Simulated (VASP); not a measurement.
# ZnSe (P1) in VASP: relaxation of cell and atoms with PBE

Aim: the relaxation of cell and atoms of ZnSe with PBE.

Everything below comes from runs of VASP 6.6.1. Logs are shortened: lines on timing, memory, paths and dates and some standing lists are left out, and cuts for length are marked.

**1. The cell of the first run**

The typed cell holds 8 atoms: a = 4.032 Å, b = 7.013 Å, c = 6.939 Å, α = 106.79°, β = 90.56°, γ = 90.15°.

**2. Relaxation of cell and atoms, PBE**

Contents of INCAR:

```
ALGO = Normal ; EDIFF = 1E-6
EDIFFG = -0.025 ; ENCUT = 600
GGA = PE ; IBRION = 2
ISIF = 3 ; ISMEAR = 0
LASPH = True ; LCHARG = False
LREAL = False ; LWAVE = False
NELM = 60 ; NSW = 80
PREC = Accurate ; SIGMA = 0.1
```

Contents of KPOINTS:

```
k-points
0
Gamma
  4 2 2
```

Contents of POSCAR:

```
ZnSe
1.0
    0.0088689524      2.8359681184      2.8658257142
    5.6225389828      2.9581073969     -2.9702270878
   -5.5774425115      2.8952730207     -2.9428685214
Zn Se
4 4
Direct
   -0.0005302052     -0.0098769888      0.9840942129
    0.4836596086      0.4896360515     -0.0139754193
    0.5088260826      1.0034524189      0.4863467034
   -0.0169624618      0.4713671593      0.4969269320
    0.4662958448      0.1242585619      0.8896244231
    0.0136703101      0.6577399247      0.8726251133
    0.0250650503      0.1436071479      0.3900523821
    0.5199757706      0.6198157246      0.3943056526
```

Potentials or basis: VASP PAW PBE potentials, release 64 (Zn, Se).

Started as:

```
$ cat potpaw_PBE.64/Zn/POTCAR potpaw_PBE.64/Se/POTCAR > POTCAR
$ mpirun -np 1 vasp_std > vasp.out
```

OUTCAR:

```text
EDIFF = 1E-6
   EDIFFG = -0.025
   ENCUT = 600
   GGA = PE
   IBRION = 2
   ISIF = 3
   ISMEAR = 0
   LASPH = True
   LREAL = False
   NELM = 60
   NSW = 80
   PREC = Accurate

 ion  position               nearest neighbor table
   1  0.999  0.990  0.984-   6 2.24   5 2.29   5 2.50   7 2.71
   2  0.484  0.490  0.986-   5 2.45   6 2.47   6 2.67   8 2.72
   3  0.509  0.003  0.486-   7 2.36   7 2.48   8 2.58   5 2.69
   4  0.983  0.471  0.497-   7 2.21   8 2.34   6 2.56   8 2.59
   5  0.466  0.124  0.890-   1 2.29   2 2.45   1 2.50   3 2.69
   6  0.014  0.658  0.873-   1 2.24   2 2.47   4 2.56   2 2.67
   7  0.025  0.144  0.390-   4 2.21   3 2.36   3 2.48   1 2.71
   8  0.520  0.620  0.394-   4 2.34   3 2.58   4 2.59   2 2.72

  LATTYP: Found a triclinic cell.
 ALAT       =     8.3203843474
 B/A-ratio  =     0.8428990557
 C/A-ratio  =     0.4845740230
 COS(alpha) =     0.0025883473
 COS(beta)  =     0.0102991813
 COS(gamma) =     0.6020562723

  Lattice vectors:

 A1 = (   0.0450964713,   5.8533804176,  -5.9130956092)
 A2 = (   5.6225389828,   2.9581073969,  -2.9702270878)
 A3 = (  -0.0088689524,  -2.8359681184,  -2.8658257142)

Analysis of symmetry for initial positions (statically):
=====================================================================
 Subroutine PRICEL returns:
 Original cell was already a primitive cell.

 Routine SETGRP: Setting up the symmetry group for a
 triclinic supercell.

 Subroutine GETGRP returns: Found  1 space group operations
 (whereof  1 operations were pure point group operations)
 out of a pool of  2 trial point group operations.

The static configuration has the point symmetry C_1 .

Analysis of symmetry for dynamics (positions and initial velocities):
=====================================================================
 Subroutine PRICEL returns:
 Original cell was already a primitive cell.

 Routine SETGRP: Setting up the symmetry group for a
 triclinic supercell.

 Subroutine GETGRP returns: Found  1 space group operations
 (whereof  1 operations were pure point group operations)
 out of a pool of  2 trial point group operations.

The dynamic configuration has the point symmetry C_1 .

 Subroutine INISYM returns: Found  1 space group operations
 (whereof  1 operations are pure point group operations),
 and found     1 'primitive' translations

----------------------------------------------------------------------------------------

                                     Primitive cell

  volume of cell :     187.8400

  direct lattice vectors                    reciprocal lattice vectors
     0.008868952  2.835968118  2.865825714    -0.000562728  0.176281210  0.174496689
     5.622538983  2.958107397 -2.970227088     0.088603218  0.084954628 -0.084343732
    -5.577442512  2.895273021 -2.942868521    -0.089974920  0.085921843 -0.084748219

  length of vectors
     4.031842116  7.013244109  6.939088266     0.248041279  0.148935168  0.150533418

  position of ions in fractional coordinates (direct lattice)
     0.999469795  0.990123011  0.984094213
     0.483659609  0.489636051  0.986024581
     0.508826083  0.003452419  0.486346703
     0.983037538  0.471367159  0.496926932
     0.466295845  0.124258562  0.889624423
     0.013670310  0.657739925  0.872625113
     0.025065050  0.143607148  0.390052382
     0.519975771  0.619815725  0.394305653

  ion indices of the primitive-cell ions
   primitive index   ion index
                 1           1
                 2           2
                 3           3
                 4           4
                 5           5
                 6           6
                 7           7
                 8           8

----------------------------------------------------------------------------------------

 KPOINTS: k-points

Automatic generation of k-mesh.
 Grid dimensions read from file:
 generate k-points for:    4    2    2

 Generating k-lattice:

  Cartesian coordinates                     Fractional coordinates (reciprocal lattice)
    -0.000140682  0.044070303  0.043624172     0.250000000  0.000000000 -0.000000000
     0.044301609  0.042477314 -0.042171866     0.000000000  0.500000000  0.000000000
    -0.044987460  0.042960921 -0.042374109     0.000000000  0.000000000  0.500000000

  Length of vectors
     0.062010320  0.074467584  0.075266709

  Shift w.r.t. Gamma in fractional coordinates (k-lattice)
     0.000000000  0.000000000  0.000000000

 Subroutine IBZKPT returns following result:
 ===========================================

 Found     12 irreducible k-points:

 Following reciprocal coordinates:
            Coordinates               Weight
  0.000000  0.000000  0.000000      1.000000
  0.250000  0.000000  0.000000      2.000000
  0.500000  0.000000  0.000000      1.000000
 -0.000000  0.500000  0.000000      1.000000
  0.250000  0.500000 -0.000000      2.000000
  0.500000  0.500000  0.000000      1.000000
 -0.000000 -0.000000  0.500000      1.000000
  0.250000 -0.000000  0.500000      2.000000
  0.500000  0.000000  0.500000      1.000000
 -0.000000  0.500000  0.500000      1.000000
  0.250000  0.500000  0.500000      2.000000
  0.500000  0.500000  0.500000      1.000000
   k-points           NKPTS =     12   k-points in BZ     NKDIM =     12   number of bands    NBANDS=     43
   number of dos      NEDOS =    301   number of ions     NIONS =      8
   total plane-waves  NPLWV = 100352
   dimension x,y,z NGX =    32 NGY =   56 NGZ =   56
   dimension x,y,z NGXF=    64 NGYF=  112 NGZF=  112
   ions per type =               4   4
   NGX,Y,Z   is equivalent  to a cutoff of  13.19, 13.27, 13.42 a.u.
   NGXF,Y,Z  is equivalent  to a cutoff of  26.39, 26.55, 26.83 a.u.
 SYSTEM =  unknown system
   PREC   = accura    normal or accurate (medium, high low for compatibility)
   ISTART =      0    job   : 0-new  1-cont  2-samecut
   ICHARG =      2    charge: 1-file 2-atom 10-const
   ISPIN  =      1    spin polarized calculation?
   LNONCOLLINEAR =      F non collinear calculations
   LSORBIT =      F    spin-orbit coupling
   LASPH  =      T    aspherical Exc in radial PAW
   ENCUT  =  600.0 eV  44.10 Ry    6.64 a.u.   8.05 14.01 13.86*2*pi/ulx,y,z
   NELM   =     60;   NELMIN=  2; NELMDL= -5     # of ELM steps
   EDIFF  = 0.1E-05   stopping-criterion for ELM
   LREAL  =      F    real-space projection
   EDIFFG = -.3E-01   stopping-criterion for IOM
   NSW    =     80    number of steps for IOM
   IBRION =      2    ionic relax: 0-MD 1-quasi-New 2-CG
   NFREE  =      1    steps in history (QN), initial steepest desc. (CG)
   ISIF   =      3    stress and relaxation
   ISYM   =      2    0-nonsym 1-usesym 2-fastsym
   POTIM  = 0.5000    time-step for ionic-motion
   TEBEG  =    0.0;   TEEND  =   0.0 temperature during run
   PSTRESS=    0.0 pullay stress
   NELECT =      72.0000    total number of electrons
   NUPDOWN=      -1.0000    fix difference up-down
   EMIN   =  10.00;   EMAX   =-10.00  energy-range for DOS
   EFERMI =   0.00;   METHOD = LEGACY
   ISMEAR =     0;   SIGMA  =   0.10  broadening in eV -4-tet -1-fermi 0-gaus
   EFERMI_NEDOS =   21; number of points for ismear=-14 and -15
   IALGO  =     38    algorithm
   IMIX   =      4    mixing-type and parameters
     AMIX     =   0.40;   BMIX     =  1.00
     AMIX_MAG =   1.60;   BMIX_MAG =  1.00
  volume/ion in A,a.u.               =      23.48       158.45
  Fermi-wavevector in a.u.,A,eV,Ry     =   1.189204  2.247269 19.241437  1.414206
  Thomas-Fermi vector in A             =   2.325316
   LORBIT       =      0    0 simple, 1 ext, 2 COOP (PROOUT), +10 PAW based schemes
   GGA     = PE    functional components
   LHFCALC =     F    Hartree Fock is set to
   AEXX    =    0.0000 exact exchange contribution
   IVDW    =     0    specifies the selected vdW correction
   LEPSILON=     F    determine dielectric tensor
   LRPA    =     F    only Hartree local field effects (RPA)
 conjugate gradient relaxation of ions
 non-spin polarized calculation
 Gauss-broadening in eV      SIGMA  =   0.10
  energy-cutoff  :      600.00
  volume of cell :      187.84
 maximum number of plane-waves:      6296
   NGX = 17   NGY = 29   NGZ = 27

--------------------------------------- Ionic step        1  -------------------------------------------

 number of electron      72.0000000 magnetization

 Free energy of the ion-electron system (eV)
  ---------------------------------------------------
  ext. energy  EPLUGINS =         0.00000000
  ---------------------------------------------------
  free energy    TOTEN  =       -22.88051081 eV

  energy without entropy =      -22.88051081  energy(sigma->0) =      -22.88051081

------------------------ aborting loop because EDIFF is reached ----------------------------------------

  FORCE on cell =-STRESS in cart. coord.  units (eV):
  Direction    XX          YY          ZZ          XY          YZ          ZX
  --------------------------------------------------------------------------------------
  -------------------------------------------------------------------------------------
  Total        3.2970496      2.9236534      3.1363008      1.9772131      0.5193140     -3.1652037
  in kB       28.1221143     24.9372396     26.7510108     16.8645969      4.4294780    -26.9975376
  external PRESSURE =      26.6034549 kB  Pullay stress =       0.0000000 kB
[... 107 lines left out ...]
  FREE ENERGIE OF THE ION-ELECTRON SYSTEM (eV)
  ---------------------------------------------------
  free  energy   TOTEN  =       -23.6666714619 eV

  energy  without entropy=      -23.6666713054  energy(sigma->0) =      -23.66667138

[... ionic steps 4 to 17 ...]

--------------------------------------- Ionic step       18  -------------------------------------------

 number of electron      72.0000011 magnetization

------------------------ aborting loop because EDIFF is reached ----------------------------------------

  FORCE on cell =-STRESS in cart. coord.  units (eV):
  Direction    XX          YY          ZZ          XY          YZ          ZX
  --------------------------------------------------------------------------------------
  -------------------------------------------------------------------------------------
  Total       -0.0328106      0.0516212      0.0825356     -0.0231238      0.0134388     -0.0002419
  in kB       -0.2779503      0.4373008      0.6991877     -0.1958898      0.1138447     -0.0020495
  external PRESSURE =       0.2861794 kB  Pullay stress =       0.0000000 kB
[... 69 lines left out ...]
  energy  without entropy=      -23.9938491098  energy(sigma->0) =      -23.99384911

--------------------------------------- Ionic step       20  -------------------------------------------

 number of electron      72.0000008 magnetization

 Free energy of the ion-electron system (eV)
  ---------------------------------------------------
  ext. energy  EPLUGINS =         0.00000000
  ---------------------------------------------------
  free energy    TOTEN  =       -23.99401228 eV

  energy without entropy =      -23.99401228  energy(sigma->0) =      -23.99401228

 E-fermi :   1.7730     XC(G=0):  -9.1385

 val. band max:        1.3201061938   @ k =   0.0000   0.0000   0.0000
 cond. band min:       2.4314625705   @ k =   0.0000   0.0000   0.0000
 fundamental gap:      1.1113563766
 Fermi energy:         1.7729904869

 k-point     1 :       0.0000    0.0000    0.0000
  band No.  band energies     occupation
      1     -11.7123      2.00000
      2     -10.9857      2.00000
      3     -10.9850      2.00000
      4     -10.7334      2.00000
      5      -5.1301      2.00000
      6      -5.1273      2.00000
[... 576 lines left out ...]
  FREE ENERGIE OF THE ION-ELECTRON SYSTEM (eV)
  ---------------------------------------------------
  free  energy   TOTEN  =       -23.9940122785 eV

  energy  without entropy=      -23.9940122785  energy(sigma->0) =      -23.99401228

 reached required accuracy - stopping structural energy minimisation
```

It took 25 min on 1 thread of Intel Xeon Platinum 8259CL at 2.50GHz (Skylake/Cascade Lake), shared host; peak memory 0.37 GiB.

What came out:

- Free energy: -23.9940 eV
- Relaxed volume: 23.66 Å³/atom
- Relaxed cell: a = 4.070 Å, b = 7.014 Å, c = 7.015 Å, α = 109.09°, β = 90.00°, γ = 89.96°
- Space group after relaxing (to 0.1 Å): F-43m (No. 216)
- Energy gained by relaxing: 139.2 meV/atom
- Ionic steps: 20
- Pressure after relaxing: 0.0 GPa
- Largest force after relaxing: 0.020 eV/Å
- Band gap on the k mesh: 1.11 eV

Forces in eV/Å, atoms in the order of the input:
```
Zn  -0.003 -0.006  0.007
Zn   0.006  0.007  0.003
Zn  -0.001 -0.005  0.001
Zn   0.011 -0.010 -0.013
Se  -0.004 -0.009 -0.003
Se   0.000  0.004  0.009
Se   0.004  0.015 -0.004
Se  -0.013  0.002  0.000
```

Step by step:
| step | energy change (eV) | largest force (eV/Å) | pressure (GPa) | volume (Å³) |
| --- | --- | --- | --- | --- |
| 1 | 0.0000 | 2.6638 | 2.66 | 187.84 |
| 2 | -0.7838 | 0.7311 | -2.27 | 198.54 |
| 3 | -0.7862 | 0.6964 | -2.44 | 199.24 |
| 4 | -1.0285 | 0.4291 | -0.37 | 190.56 |
| 5 | -1.0539 | 0.3252 | 0.63 | 187.18 |
| 6 | -1.0937 | 0.1838 | 0.09 | 188.84 |
| 7 | -1.0971 | 0.1739 | -0.09 | 189.51 |
| 8 | -1.1050 | 0.1127 | -0.05 | 189.43 |
| 9 | -1.1066 | 0.0973 | -0.07 | 189.37 |
| 10 | -1.1086 | 0.0488 | 0.05 | 189.00 |
| 11 | -1.1089 | 0.0555 | 0.13 | 188.77 |
| 12 | -1.1100 | 0.0508 | -0.02 | 189.30 |
| 13 | -1.1101 | 0.0539 | -0.12 | 189.63 |
| 14 | -1.1110 | 0.0482 | -0.04 | 189.50 |
| 15 | -1.1117 | 0.0444 | 0.01 | 189.35 |
| 16 | -1.1121 | 0.0592 | 0.05 | 189.06 |
| 17 | -1.1129 | 0.0442 | 0.04 | 189.09 |
| 18 | -1.1133 | 0.0311 | 0.03 | 189.13 |
| 19 | -1.1133 | 0.0291 | 0.03 | 189.14 |
| 20 | -1.1135 | 0.0196 | -0.02 | 189.26 |

Final structure:
```yaml
crystal:
  lattice:
    - [0.00052, 2.87962, 2.87691]
    - [5.71540, 2.87574, -2.87311]
    - [-5.71196, 2.87890, -2.88069]
  atoms:
    - { symbol: Zn, position: [0.00037, 0.00043, 0.00005] }
    - { symbol: Zn, position: [0.49750, 0.50022, 0.00026] }
    - { symbol: Zn, position: [0.50007, 0.99966, 0.50017] }
    - { symbol: Zn, position: [0.00252, 0.49927, 0.50024] }
    - { symbol: Se, position: [0.50023, 0.12556, 0.87484] }
    - { symbol: Se, position: [0.99791, 0.62548, 0.87497] }
    - { symbol: Se, position: [0.99993, 0.12449, 0.37462] }
    - { symbol: Se, position: [0.50147, 0.62490, 0.37486] }
```

Caveat: the k points lie up to 0.47 Å⁻¹ apart in the final cell. Zero-point motion and thermal expansion aren't in these numbers.
